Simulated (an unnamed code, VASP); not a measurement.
# Zn: VASP beside the unnamed code

```
Zn
1.0
     2.66480    0.00000    0.00000
    -1.33240    2.23855    0.00000
     0.00000    0.00000    4.94670
Zn
2
Direct
  0.33333 0.66667 0.25000
  0.66667 0.33333 0.75000
```

Change from the starting cell: strain -0.0300 x Voigt [0, 1, 0, 0, 0, 0], atoms carried along.

Alike in both runs: task single point; functional PBE; k mesh 24 × 24 × 10; occupations gaussian, width 0.15 eV; no spin polarisation.

|  | VASP | unnamed code |
| --- | --- | --- |
| version | VASP 6.6.1 | unnamed code |
| potentials or method | VASP PAW PBE potentials, release 64 (Zn) | scalar-relativistic, plane waves, PAW |
| plane-wave cutoff (eV) | 520 | 420 |
| valence electrons in the cell | 24 | 24 |

```tsv
	VASP	unnamed code	unnamed code less VASP
gap on the k mesh at the Fermi level (eV)	none	none	-
pressure (GPa)	3.3	2.5	-0.77
traceless stress, the component that is largest in VASP (GPa)	2.53	2.43	-0.099
```

A gap of «none» marks a metal or a gap that the smearing closes.

Time and hardware:

|  | VASP | unnamed code |
| --- | --- | --- |
| wall time | not given | 19 s |
| run on | 1 core | 1 thread |
| processor | Intel Xeon Platinum 8375C (Ice Lake) | Arm Neoverse V2 |
| launch command | `mpirun -np 1 vasp_std > vasp.out` | `dft run input.yaml --threads 1 --pin off --max-ram 2560MiB --backend cpu --events-out ev --progress --plain --runs-dir out` |

Each run was timed once on a shared host, so it is rough. A time includes anything else that the run computed. The unnamed code was a development build. These times show the scale of the cost.
